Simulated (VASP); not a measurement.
# Pd (P4/mmm) in VASP: a series of runs

Pd is run at these levels: PBE; tasks: electric field gradients.

Program: VASP 6.6.1. These are calculated values, not measurements. Logs are shortened: lines on timing, memory, paths and dates and some standing lists are left out, and cuts for length are marked.

## Step 1: The cell of the first run

The structure is tetragonal, space group P4/mmm (No. 123). The conventional cell has a = 2.639 Å, b = 2.639 Å, c = 2.561 Å, α = 90.00°, β = 90.00°, γ = 90.00°. Within 3.4 Å of Pd (site symmetry 4/mmm) lie 6 Pd at 2.56 to 2.64 Å.

## Step 2: Electric field gradients, PBE (z stretched by -2 % at fixed volume)

The input, INCAR:

```
SYSTEM = Pd
PREC = Accurate
ENCUT = 520
EDIFF = 1E-8
ISMEAR = -1
SIGMA = 0.03
LREAL = .FALSE.
LASPH = .TRUE.
NELM = 100
ALGO = Normal
ISIF = 2
LWAVE = .FALSE.
LCHARG = .FALSE.
GGA = PE
LEFG = .TRUE.
NBANDS = 11
```

The input, KPOINTS:

```
Automatic mesh
0
G
  13 13 13
  0 0 0
```

The input, POSCAR:

```
Pd
1.0
    2.6394488800      0.0000000000      0.0000000000
    0.0000000000      2.6394488800      0.0000000000
    0.0000000000      0.0000000000      2.5606626606
Pd
1
Direct
    0.0000000000      0.0000000000      0.0000000000
```

Potentials or basis: VASP PAW PBE potentials, release 64 (Pd).

Command:

```sh
$ cat potpaw_PBE.64/Pd/POTCAR > POTCAR
$ mpirun -np 1 vasp_std > vasp.out
```

OUTCAR:

```text
SYSTEM = Pd
   PREC = Accurate
   ENCUT = 520
   EDIFF = 1E-8
   ISMEAR = -1
   LREAL = .FALSE.
   LASPH = .TRUE.
   NELM = 100
   ISIF = 2
   GGA = PE

 ion  position               nearest neighbor table
   1  0.000  0.000  0.000-

  LATTYP: Found a simple tetragonal cell.
 ALAT       =     2.6394488800
 C/A-ratio  =     0.9701505038

  Lattice vectors:

 A1 = (   2.6394488800,   0.0000000000,   0.0000000000)
 A2 = (   0.0000000000,   2.6394488800,   0.0000000000)
 A3 = (   0.0000000000,   0.0000000000,   2.5606626606)

Analysis of symmetry for initial positions (statically):
=====================================================================
 Subroutine PRICEL returns:
 Original cell was already a primitive cell.

 Routine SETGRP: Setting up the symmetry group for a
 simple tetragonal supercell.

 Subroutine GETGRP returns: Found 16 space group operations
 (whereof 16 operations were pure point group operations)
 out of a pool of 16 trial point group operations.

The static configuration has the point symmetry D_4h.

Analysis of symmetry for dynamics (positions and initial velocities):
=====================================================================
 Subroutine PRICEL returns:
 Original cell was already a primitive cell.

 Routine SETGRP: Setting up the symmetry group for a
 simple tetragonal supercell.

 Subroutine GETGRP returns: Found 16 space group operations
 (whereof 16 operations were pure point group operations)
 out of a pool of 16 trial point group operations.

The dynamic configuration has the point symmetry D_4h.

 Subroutine INISYM returns: Found 16 space group operations
 (whereof 16 operations are pure point group operations),
 and found     1 'primitive' translations

----------------------------------------------------------------------------------------

                                     Primitive cell

  volume of cell :      17.8393

  direct lattice vectors                    reciprocal lattice vectors
     2.639448880  0.000000000  0.000000000     0.378866970  0.000000000  0.000000000
     0.000000000  2.639448880  0.000000000     0.000000000  0.378866970  0.000000000
     0.000000000  0.000000000  2.560662661     0.000000000  0.000000000  0.390523912

  length of vectors
     2.639448880  2.639448880  2.560662661     0.378866970  0.378866970  0.390523912

  position of ions in fractional coordinates (direct lattice)
     0.000000000  0.000000000  0.000000000

  ion indices of the primitive-cell ions
   primitive index   ion index
                 1           1

----------------------------------------------------------------------------------------

 KPOINTS: Automatic mesh

Automatic generation of k-mesh.
 Grid dimensions read from file:
 generate k-points for:   13   13   13

 Generating k-lattice:

  Cartesian coordinates                     Fractional coordinates (reciprocal lattice)
     0.029143613  0.000000000  0.000000000     0.076923077  0.000000000  0.000000000
     0.000000000  0.029143613  0.000000000     0.000000000  0.076923077  0.000000000
     0.000000000  0.000000000  0.030040301     0.000000000  0.000000000  0.076923077

  Length of vectors
     0.029143613  0.029143613  0.030040301

  Shift w.r.t. Gamma in fractional coordinates (k-lattice)
     0.000000000  0.000000000  0.000000000

 Subroutine IBZKPT returns following result:
 ===========================================

 Found    196 irreducible k-points:

 Following reciprocal coordinates:
            Coordinates               Weight
  0.000000  0.000000  0.000000      1.000000
  0.076923  0.000000  0.000000      4.000000
  0.153846  0.000000  0.000000      4.000000
  0.230769  0.000000  0.000000      4.000000
  0.307692  0.000000  0.000000      4.000000
  0.384615  0.000000  0.000000      4.000000
[... 16 lines left out ...]
  0.307692  0.307692  0.000000      4.000000
  0.384615  0.307692  0.000000      8.000000
 [... further k-points ...]
   k-points           NKPTS =    196   k-points in BZ     NKDIM =    196   number of bands    NBANDS=     11
   number of dos      NEDOS =    301   number of ions     NIONS =      1
   total plane-waves  NPLWV =   8000
   dimension x,y,z NGX =    20 NGY =   20 NGZ =   20
   dimension x,y,z NGXF=    40 NGYF=   40 NGZF=   40
   ions per type =               1
   NGX,Y,Z   is equivalent  to a cutoff of  12.60, 12.60, 12.98 a.u.
   NGXF,Y,Z  is equivalent  to a cutoff of  25.19, 25.19, 25.97 a.u.
 SYSTEM =  Pd
   PREC   = accura    normal or accurate (medium, high low for compatibility)
   ISTART =      0    job   : 0-new  1-cont  2-samecut
   ICHARG =      2    charge: 1-file 2-atom 10-const
   ISPIN  =      1    spin polarized calculation?
   LNONCOLLINEAR =      F non collinear calculations
   LSORBIT =      F    spin-orbit coupling
   LASPH  =      T    aspherical Exc in radial PAW
   ENCUT  =  520.0 eV  38.22 Ry    6.18 a.u.   4.91  4.91  4.76*2*pi/ulx,y,z
   NELM   =    100;   NELMIN=  2; NELMDL= -5     # of ELM steps
   EDIFF  = 0.1E-07   stopping-criterion for ELM
   LREAL  =      F    real-space projection
   EDIFFG = 0.1E-06   stopping-criterion for IOM
   NSW    =      0    number of steps for IOM
   IBRION =     -1    ionic relax: 0-MD 1-quasi-New 2-CG
   NFREE  =      0    steps in history (QN), initial steepest desc. (CG)
   ISIF   =      2    stress and relaxation
   ISYM   =      2    0-nonsym 1-usesym 2-fastsym
   POTIM  = 0.5000    time-step for ionic-motion
   TEBEG  =    0.0;   TEEND  =   0.0 temperature during run
   PSTRESS=    0.0 pullay stress
   NELECT =      10.0000    total number of electrons
   NUPDOWN=      -1.0000    fix difference up-down
   EMIN   =  10.00;   EMAX   =-10.00  energy-range for DOS
   EFERMI =   0.00;   METHOD = LEGACY
   ISMEAR =    -1;   SIGMA  =   0.03  broadening in eV -4-tet -1-fermi 0-gaus
   EFERMI_NEDOS =   21; number of points for ismear=-14 and -15
   IALGO  =     38    algorithm
   IMIX   =      4    mixing-type and parameters
     AMIX     =   0.40;   BMIX     =  1.00
     AMIX_MAG =   1.60;   BMIX_MAG =  1.00
  volume/ion in A,a.u.               =      17.84       120.39
  Fermi-wavevector in a.u.,A,eV,Ry     =   1.349839  2.550825 24.790692  1.822064
  Thomas-Fermi vector in A             =   2.477393
   LORBIT       =      0    0 simple, 1 ext, 2 COOP (PROOUT), +10 PAW based schemes
   GGA     = PE    functional components
   LHFCALC =     F    Hartree Fock is set to
   AEXX    =    0.0000 exact exchange contribution
   IVDW    =     0    specifies the selected vdW correction
   LEPSILON=     F    determine dielectric tensor
   LRPA    =     F    only Hartree local field effects (RPA)
 non-spin polarized calculation
  energy-cutoff  :      520.00
  volume of cell :       17.84
 maximum number of plane-waves:       493
 NGX is ok and might be reduce to    20
   NGX =  9   NGY =  9   NGZ =  9

 number of electron      10.0000000 magnetization

 Free energy of the ion-electron system (eV)
  ---------------------------------------------------
  ext. energy  EPLUGINS =         0.00000000
  ---------------------------------------------------
  free energy    TOTEN  =        -4.70794114 eV

  energy without entropy =       -4.70343393  energy(sigma->0) =       -4.70568754

 E-fermi :   7.1608     XC(G=0): -11.9002

 val. band max:        7.1576099289   @ k =   0.0000   0.0000   0.2308
 cond. band min:       7.1636145323   @ k =   0.3846   0.0769   0.0769
 fundamental gap:      0.0060046035
 Fermi energy:         7.1607990707

 k-point     1 :       0.0000    0.0000    0.0000
  band No.  band energies     occupation
      1       1.2414      2.00000
      2       2.5889      2.00000
      3       2.7852      2.00000
      4       7.0811      1.86881
      5       7.1992      0.43501
      6       7.1992      0.43501
      7      23.1701      0.00000
      8      23.1701      0.00000
      9      24.4662      0.00000
     10      29.5398      0.00000
     11      29.6296      0.00000

 k-point     2 :       0.0769    0.0000    0.0000
  band No.  band energies     occupation
      1       1.3847      2.00000
      2       2.6310      2.00000
      3       2.8843      2.00000
      4       6.9852      1.99428
      5       7.1104      1.68601
      6       7.2064      0.35889
      7      22.0150      0.00000
      8      23.4150      0.00000
      9      24.7067      0.00000
     10      29.3417      0.00000
     11      30.3966      0.00000
[... 295 lines left out ...]
 k-point    24 :       0.3846    0.3077    0.0000
  band No.  band energies     occupation
      1       3.2265      2.00000
      2       3.4309      2.00000
      3       5.9651      2.00000
      4       6.1420      2.00000
      5       6.4290      2.00000
      6       8.6925      0.00000
      7      14.5179      0.00000
      8      19.5784      0.00000
      9      23.9106      0.00000
     10      29.7214      0.00000
     11      32.1243      0.00000

 [... further k-points ...]

------------------------ aborting loop because EDIFF is reached ----------------------------------------

  FORCE on cell =-STRESS in cart. coord.  units (eV):
  Direction    XX          YY          ZZ          XY          YZ          ZX
  --------------------------------------------------------------------------------------
  -------------------------------------------------------------------------------------
  Total       -0.3247472     -0.3247472      0.6344371      0.0000000      0.0000000      0.0000000
  in kB      -29.1660123    -29.1660123     56.9797111      0.0000000      0.0000000      0.0000000
  external PRESSURE =      -0.4507712 kB  Pullay stress =       0.0000000 kB

 VOLUME and BASIS-vectors are now :
 -----------------------------------------------------------------------------
  energy-cutoff  :      520.00
  volume of cell :       17.84
      direct lattice vectors                 reciprocal lattice vectors
     2.639448880  0.000000000  0.000000000     0.378866970  0.000000000  0.000000000
     0.000000000  2.639448880  0.000000000     0.000000000  0.378866970  0.000000000
     0.000000000  0.000000000  2.560662661     0.000000000  0.000000000  0.390523912

 POSITION                                       TOTAL-FORCE (eV/Angst)
 -----------------------------------------------------------------------------------
      0.00000      0.00000      0.00000         0.000000      0.000000      0.000000
 -----------------------------------------------------------------------------------
    total drift:                               -0.000000     -0.000000     -0.000000

  FREE ENERGIE OF THE ION-ELECTRON SYSTEM (eV)
  ---------------------------------------------------
  free  energy   TOTEN  =        -4.7079411431 eV

  energy  without entropy=       -4.7034339328  energy(sigma->0) =       -4.70568754

 Electric field gradients (V/A^2)
---------------------------------------------------------------------
 ion       V_xx      V_yy      V_zz      V_xy      V_xz      V_yz
---------------------------------------------------------------------
   1      -3.169    -3.169     6.338    -0.000    -0.000     0.000
---------------------------------------------------------------------

 Electric field gradients after diagonalization (V/A^2)
 (convention: |V_zz| > |V_xx| > |V_yy|)
----------------------------------------------------------------------
 ion       V_xx      V_yy      V_zz     asymmetry (V_yy - V_xx)/ V_zz
----------------------------------------------------------------------
   1      -3.169    -3.169     6.338       0.000
----------------------------------------------------------------------

           NMR quadrupolar parameters

 Cq : quadrupolar parameter    Cq=e*Q*V_zz/h
 eta: asymmetry parameters     (V_yy - V_xx)/ V_zz
 Q  : nuclear electric quadrupole moment in mb (millibarn)
----------------------------------------------------------------------
 ion       Cq(MHz)       eta       Q (mb)
----------------------------------------------------------------------
   1       0.015       0.000       1.000
----------------------------------------------------------------------
```

It took 15 s on 1 thread of AMD EPYC 9R45 (Zen 5), shared host; peak memory 0.12 GiB.

Results:

```
Free energy            : -4.7079 eV
Pressure               : 0.0 GPa
Band gap on the k mesh : zero (band 5 reaches 8.32 eV, above the bottom of band 6 at 6.54 eV)
```

Electric field gradients, principal values (V/Å²):
| atom | least | middle | greatest (by size) |
| --- | --- | --- | --- |
| 1 Pd | -3.169 | -3.169 | 6.338 |

Caveat: without QUAD_EFG the Cq values of the log hold for a quadrupole moment of 1 mb, not for the nuclei.

## Step 3: Electric field gradients, PBE (z stretched by -2 % at fixed volume)

The input, INCAR:

```
PREC = Accurate
ENCUT = 520
EDIFF = 1E-8
ISMEAR = -1
SIGMA = 0.03
LREAL = F
LASPH = T
NELM = 100
ALGO = Normal
ISIF = 2
LWAVE = F
LCHARG = F
GGA = PE
LEFG = T
NBANDS = 11
```

The input, KPOINTS:

```
regular mesh
0
Gamma
  13 13 13
```

POSCAR is that of step 2.

Potentials or basis: VASP PAW PBE potentials, release 64 (Pd).

Command:

```sh
$ cat potpaw_PBE.64/Pd/POTCAR > POTCAR
$ mpirun -np 1 vasp_std > vasp.out
```

OUTCAR:

```text
PREC = Accurate
   ENCUT = 520
   EDIFF = 1E-8
   ISMEAR = -1
   LREAL = F
   LASPH = T
   NELM = 100
   ISIF = 2
   GGA = PE

 ion  position               nearest neighbor table
   1  0.000  0.000  0.000-

  LATTYP: Found a simple tetragonal cell.
 ALAT       =     2.6394488800
 C/A-ratio  =     0.9701505038

  Lattice vectors:

 A1 = (   2.6394488800,   0.0000000000,   0.0000000000)
 A2 = (   0.0000000000,   2.6394488800,   0.0000000000)
 A3 = (   0.0000000000,   0.0000000000,   2.5606626606)

Analysis of symmetry for initial positions (statically):
=====================================================================
 Subroutine PRICEL returns:
 Original cell was already a primitive cell.

 Routine SETGRP: Setting up the symmetry group for a
 simple tetragonal supercell.

 Subroutine GETGRP returns: Found 16 space group operations
[... 517 lines left out ...]

 VOLUME and BASIS-vectors are now :
 -----------------------------------------------------------------------------
  energy-cutoff  :      520.00
  volume of cell :       17.84
      direct lattice vectors                 reciprocal lattice vectors
     2.639448880  0.000000000  0.000000000     0.378866970  0.000000000  0.000000000
     0.000000000  2.639448880  0.000000000     0.000000000  0.378866970  0.000000000
     0.000000000  0.000000000  2.560662661     0.000000000  0.000000000  0.390523912

 POSITION                                       TOTAL-FORCE (eV/Angst)
 -----------------------------------------------------------------------------------
      0.00000      0.00000      0.00000         0.000000      0.000000      0.000000
 -----------------------------------------------------------------------------------
    total drift:                               -0.000000     -0.000000     -0.000000

  FREE ENERGIE OF THE ION-ELECTRON SYSTEM (eV)
  ---------------------------------------------------
  free  energy   TOTEN  =        -4.7079411431 eV

  energy  without entropy=       -4.7034339328  energy(sigma->0) =       -4.70568754

 Electric field gradients (V/A^2)
---------------------------------------------------------------------
 ion       V_xx      V_yy      V_zz      V_xy      V_xz      V_yz
---------------------------------------------------------------------
   1      -3.169    -3.169     6.338    -0.000    -0.000     0.000
---------------------------------------------------------------------

 Electric field gradients after diagonalization (V/A^2)
 (convention: |V_zz| > |V_xx| > |V_yy|)
----------------------------------------------------------------------
 ion       V_xx      V_yy      V_zz     asymmetry (V_yy - V_xx)/ V_zz
----------------------------------------------------------------------
   1      -3.169    -3.169     6.338       0.000
----------------------------------------------------------------------

           NMR quadrupolar parameters

 Cq : quadrupolar parameter    Cq=e*Q*V_zz/h
 eta: asymmetry parameters     (V_yy - V_xx)/ V_zz
 Q  : nuclear electric quadrupole moment in mb (millibarn)
----------------------------------------------------------------------
 ion       Cq(MHz)       eta       Q (mb)
----------------------------------------------------------------------
   1       0.015       0.000       1.000
----------------------------------------------------------------------
```

OSZICAR:

```text
N       E                     dE             d eps       ncg     rms          rms(c)
DAV:   1     0.427802821942E+02    0.42780E+02   -0.51414E+03  4328   0.834E+02
DAV:   2    -0.427118855959E+01   -0.47051E+02   -0.45287E+02  4882   0.176E+02
DAV:   3    -0.486636968321E+01   -0.59518E+00   -0.59297E+00  5141   0.215E+01
DAV:   4    -0.487016617892E+01   -0.37965E-02   -0.37961E-02  5086   0.178E+00
DAV:   5    -0.487022367918E+01   -0.57500E-04   -0.57500E-04  5567   0.197E-01    0.536E+00
DAV:   6    -0.471347733054E+01    0.15675E+00   -0.66879E-01  4861   0.658E+00    0.277E+00
DAV:   7    -0.470946318747E+01    0.40141E-02   -0.27761E-03  5338   0.558E-01    0.153E+00
DAV:   8    -0.470793455779E+01    0.15286E-02   -0.11433E-03  4864   0.253E-01    0.246E-02
DAV:   9    -0.470793910537E+01   -0.45476E-05   -0.11227E-05  6575   0.270E-02    0.920E-03
DAV:  10    -0.470794131383E+01   -0.22085E-05   -0.11217E-06  5086   0.925E-03    0.239E-03
DAV:  11    -0.470794113378E+01    0.18005E-06   -0.90502E-08  5286   0.262E-03    0.431E-04
DAV:  12    -0.470794114883E+01   -0.15050E-07   -0.63691E-09  3344   0.729E-04    0.153E-04
DAV:  13    -0.470794114305E+01    0.57737E-08   -0.11075E-09  2747   0.254E-04
   1 F= -.47079411E+01 E0= -.47056875E+01  d E =-.450721E-02
```

stdout:

```text
POSCAR found type information on POSCAR Pd
 POSCAR found :  1 types and       1 ions
 scaLAPACK will be used
 LDA part: xc-table for (Slater+PW92), standard interpolation
 POSCAR, INCAR and KPOINTS ok, starting setup
 FFT: planning ... GRIDC
 FFT: planning ... GRID_SOFT
 FFT: planning ... GRID
 WAVECAR not read
 entering main loop
ion   1
```

Wall time 15 s (1 thread of AMD EPYC 9R45 (Zen 5), shared host); peak memory 0.12 GiB.

What came out:

* Free energy: -4.7079 eV
* Pressure: 0.0 GPa
* Band gap on the k mesh: zero (band 5 reaches 8.32 eV, above the bottom of band 6 at 6.54 eV)

Levels at points of the mesh, in eV from the Fermi level:
```tsv
k point	band 3	band 4	band 5	band 6	band 7	band 8
(0.00, 0.00, 0.00)	-4.38	-0.08	0.04	0.04	16.01	16.01
```

Electric field gradients, principal values (V/Å²):
| atom | least | middle | greatest (by size) |
| --- | --- | --- | --- |
| 1 Pd | -3.169 | -3.169 | 6.338 |

Caveat: without QUAD_EFG the Cq values of the log hold for a quadrupole moment of 1 mb, not for the nuclei.
